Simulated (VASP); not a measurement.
A run of VASP 6.6.1 is set up as follows.

File INCAR:

```
SYSTEM = AgBr2
  PREC = Accurate
  ENCUT = 500
  EDIFF = 1E-6
  ISMEAR = 0
  SIGMA = 0.1
  LREAL = .FALSE.
  LASPH = .TRUE.
  NELM = 120
  ALGO = Normal
  ISIF = 2
  LWAVE = .FALSE.
  LCHARG = .FALSE.
  GGA = PE
  NBANDS = 20
  GGA_COMPAT = .FALSE.
```

The input KPOINTS:

```
regular mesh
0
G
  4 4 4
  0 0 0
```

The input POSCAR:

```
AgBr2
1.0
    4.1142475728      0.0000000000      0.0000000000
    0.0000000000      4.1142475728      0.0000000000
    0.0000000000      0.0000000000      6.4612489107
Ag Br
1 2
Direct
    0.0000000000      0.0000000000      0.5000000000
    0.5000000000      0.0000000000      0.7719801570
    0.0000000000      0.5000000000      0.2280198430
```

Potentials or basis: VASP PAW PBE potentials, release 64 (Ag, Br).

The run is started by

```bash
$ cat potpaw_PBE.64/Ag/POTCAR potpaw_PBE.64/Br/POTCAR > POTCAR
$ mpirun -np 1 vasp_std > vasp.out
```

Q: What does it give for the largest force?

A: 0.535 eV/Å.

Q: What does it give for the pressure?

A: -2.4 GPa.

Forces on the atoms (eV/Å):
```
Ag   0.000  0.000  0.000
Br   0.000  0.000 -0.535
Br   0.000  0.000  0.535
```

Caveat: the k points lie up to 0.38 Å⁻¹ apart; the cell differs from its parent crystal (I replaced by Br, lengths x 0.946, strained); this functional lacks dispersion, which binds the layers, so the pressure and a relaxed spacing across them are unreliable; an odd number of electrons without spin polarisation forces a metal; a magnetic or distorted state may lie lower.

Timing: the PBE single point behind this (3 atoms in its input) needed 60 s (wall time) on one MPI rank of Intel Xeon 8259CL. The host was shared with other jobs, which can slow a run.
